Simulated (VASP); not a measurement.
# AlRu (Pm-3m) in VASP: vibrations by perturbation theory with LDA

Aim: the vibrations by perturbation theory of AlRu with LDA.

Program: VASP 6.6.1. These are calculated values, not measurements. Logs are shortened: lines on timing, memory, paths and dates and some standing lists are left out, and cuts for length are marked.

## 1. The cell of the first run

Symmetry: Pm-3m, No. 221, cubic system. The conventional cell has a = 2.955 Å, b = 2.955 Å, c = 2.955 Å, α = 90.00°, β = 90.00°, γ = 90.00°. Al (site symmetry m-3m) has 8 Ru at 2.56 Å and 6 Al at 2.96 Å within 3.4 Å. Ru (site symmetry m-3m) has 8 Al at 2.56 Å and 6 Ru at 2.96 Å within 3.4 Å.

## 2. Vibrations by perturbation theory, LDA

The input, INCAR:

```
  ALGO = Normal
  EDIFF = 1E-8
  ENCUT = 500
  GGA_COMPAT = F
  IBRION = 8
  ISIF = 2
  ISMEAR = -1
  LASPH = T
  LCHARG = F
  LREAL = F
  LWAVE = F
  NELM = 120
  NSW = 1
  PREC = Accurate
  SIGMA = 0.15
```

The input, KPOINTS:

```
k-points
0
Gamma
  12 12 12
```

The input, POSCAR:

```
AlRu
1.0
    2.9551751799      0.0000000000      0.0000000000
    0.0000000000      2.9551751799      0.0000000000
    0.0000000000      0.0000000000      2.9551751799
Al Ru
1 1
Direct
    0.0000000000      0.0000000000      0.0000000000
    0.5000000000      0.5000000000      0.5000000000
```

Potentials or basis: VASP PAW LDA potentials, release 64 (Al, Ru_pv).

Started as:

```
$ cat potpaw_LDA.64/Al/POTCAR potpaw_LDA.64/Ru_pv/POTCAR > POTCAR
$ mpirun -np 1 vasp_std > vasp.out
```

OUTCAR:

```text
EDIFF = 1E-8
   ENCUT = 500
   IBRION = 8
   ISIF = 2
   ISMEAR = -1
   LASPH = T
   LREAL = F
   NELM = 120
   NSW = 1
   PREC = Accurate

 ion  position               nearest neighbor table
   1  0.000  0.000  0.000-   2 2.56   2 2.56   2 2.56   2 2.56   2 2.56   2 2.56   2 2.56   2 2.56

   2  0.500  0.500  0.500-   1 2.56   1 2.56   1 2.56   1 2.56   1 2.56   1 2.56   1 2.56   1 2.56

  LATTYP: Found a simple cubic cell.
 ALAT       =     2.9551751799

  Lattice vectors:

 A1 = (   2.9551751799,   0.0000000000,   0.0000000000)
 A2 = (   0.0000000000,   2.9551751799,   0.0000000000)
 A3 = (   0.0000000000,   0.0000000000,   2.9551751799)

Analysis of symmetry for initial positions (statically):
=====================================================================
 Subroutine PRICEL returns:
 Original cell was already a primitive cell.

 Routine SETGRP: Setting up the symmetry group for a
 simple cubic supercell.

 Subroutine GETGRP returns: Found 48 space group operations
 (whereof 48 operations were pure point group operations)
 out of a pool of 48 trial point group operations.

The static configuration has the point symmetry O_h .

Analysis of symmetry for dynamics (positions and initial velocities):
=====================================================================
 Subroutine PRICEL returns:
 Original cell was already a primitive cell.

 Routine SETGRP: Setting up the symmetry group for a
 simple cubic supercell.

 Subroutine GETGRP returns: Found 48 space group operations
 (whereof 48 operations were pure point group operations)
 out of a pool of 48 trial point group operations.

The dynamic configuration has the point symmetry O_h .

 Subroutine INISYM returns: Found 48 space group operations
 (whereof 48 operations are pure point group operations),
 and found     1 'primitive' translations

[... 521 lines left out ...]
  external PRESSURE =       6.1861512 kB  Pullay stress =       0.0000000 kB

 VOLUME and BASIS-vectors are now :
 -----------------------------------------------------------------------------
  energy-cutoff  :      500.00
  volume of cell :       25.81
      direct lattice vectors                 reciprocal lattice vectors
     2.955175180  0.000000000  0.000000000     0.338389415  0.000000000  0.000000000
     0.000000000  2.955175180  0.000000000     0.000000000  0.338389415  0.000000000
     0.000000000  0.000000000  2.955175180     0.000000000  0.000000000  0.338389415

 POSITION                                       TOTAL-FORCE (eV/Angst)
 -----------------------------------------------------------------------------------
      0.00000      0.00000      0.00000         0.000000      0.000000      0.000000
      1.47759      1.47759      1.47759         0.000000      0.000000      0.000000
 -----------------------------------------------------------------------------------
    total drift:                                0.000000     -0.000000     -0.000000

  FREE ENERGIE OF THE ION-ELECTRON SYSTEM (eV)
  ---------------------------------------------------
  free  energy   TOTEN  =       -16.2410956920 eV

  energy  without entropy=      -16.1387988334  energy(sigma->0) =      -16.18994726

[... ionic steps 2 to 3 ...]

--------------------------------------- Ionic step        4  -------------------------------------------

------------------------ aborting loop because EDIFF is reached ----------------------------------------

[... ionic steps 5 to 6 ...]

--------------------------------------- Ionic step        7  -------------------------------------------

 Free energy of the ion-electron system (eV)
  ---------------------------------------------------
  ---------------------------------------------------
  free energy    TOTEN  =        -0.64070725 eV

  energy without entropy =       -0.64070725

------------------------ aborting loop because EDIFF is reached ----------------------------------------

 INTERNAL STRAIN TENSOR  FOR ION    2  DIRECTION 1   (eV/Angst):
 -----------------------------------------------------------------------------
     0.05525  0.00000  0.00000
     0.00000 -0.00601 -0.00000
    -0.00000 -0.00000 -0.00601

 INTERNAL STRAIN TENSOR FOR ION    2 for displacements in x,y,z  (eV/Angst):
          X           Y           Z          XY          YZ          ZX
  --------------------------------------------------------------------------------
  x     0.00000     0.00000     0.00000     0.00000     0.00000     0.00000
  y     0.00000     0.00000     0.00000     0.00000     0.00000     0.00000
  z     0.00000     0.00000     0.00000     0.00000     0.00000     0.00000

 SECOND DERIVATIVES (NOT SYMMETRIZED)
 ------------------------------------
               1X          1Y          1Z          2X          2Y          2Z
  1X    -8.363211    0.000000    0.000000    8.363211   -0.000000    0.000000
  1Y     0.000000   -8.363211    0.000000   -0.000000    8.363211   -0.000000
  1Z     0.000000    0.000000   -8.363211   -0.000000   -0.000000    8.363211
  2X     8.355049   -0.000000    0.000000   -8.355049    0.000000   -0.000000
  2Y    -0.000000    8.355049   -0.000000    0.000000   -8.355049    0.000000
  2Z    -0.000000   -0.000000    8.355049    0.000000    0.000000   -8.355049

 Eigenvectors and eigenvalues of the dynamical matrix
 ----------------------------------------------------

   1 f  =    9.795891 THz    61.549397 2PiTHz  326.755744 cm-1    40.512531 meV
             X         Y         Z           dx          dy          dz
      0.000000  0.000000  0.000000     0.000445   -0.888514   -0.000000
      1.477588  1.477588  1.477588    -0.000230    0.458849    0.000000
[... 21 lines left out ...]
   6 f/i=    0.001950 THz     0.012251 2PiTHz    0.065041 cm-1     0.008064 meV
             X         Y         Z           dx          dy          dz
      0.000000  0.000000  0.000000     0.000000    0.000000   -0.458849
      1.477588  1.477588  1.477588    -0.000000    0.000000   -0.888514

--------------------------------------------------------------------------------------------------------

 ELASTIC MODULI CONTR FROM IONIC RELAXATION (kBar)
 Direction    XX          YY          ZZ          XY          YZ          ZX
 --------------------------------------------------------------------------------
 XX           0.0000      0.0000      0.0000      0.0000      0.0000      0.0000
 YY           0.0000      0.0000      0.0000      0.0000      0.0000      0.0000
 ZZ           0.0000      0.0000      0.0000      0.0000      0.0000      0.0000
 XY           0.0000      0.0000      0.0000      0.0000      0.0000      0.0000
 YZ           0.0000      0.0000      0.0000      0.0000      0.0000      0.0000
 ZX           0.0000      0.0000      0.0000      0.0000      0.0000      0.0000
 --------------------------------------------------------------------------------
```

OSZICAR:

```text
N       E                     dE             d eps       ncg     rms          rms(c)
DAV:   1     0.109945248306E+03    0.10995E+03   -0.94909E+03  2072   0.129E+03
DAV:   2    -0.146344004190E+02   -0.12458E+03   -0.11930E+03  2120   0.349E+02
DAV:   3    -0.169191054325E+02   -0.22847E+01   -0.22252E+01  2412   0.485E+01
DAV:   4    -0.169380903241E+02   -0.18985E-01   -0.18975E-01  2336   0.443E+00
[... 38 lines left out ...]
RMM:  10    -0.640706971953E+00   -0.10202E-05   -0.72529E-08  9083   0.386E-04    0.424E-05
RMM:  11    -0.640707282992E+00   -0.31104E-06   -0.37691E-08  8587   0.198E-04    0.134E-05
RMM:  12    -0.640707248718E+00    0.34274E-07   -0.27997E-08  9461   0.110E-04    0.116E-05
RMM:  13    -0.640707247262E+00    0.14561E-08   -0.22050E-08  8329   0.752E-05    0.127E-06
 Linear response finished
```

It took 87 s on 1 thread of Intel Xeon 8481C, shared host; peak memory 0.27 GiB.

What came out:

- Highest phonon frequency at Γ: 327 cm⁻¹

Phonon frequencies in cm⁻¹ (negative: imaginary):
```
              q point        frequencies
(0.000, 0.000, 0.000)  0 0 0 327 327 327
```
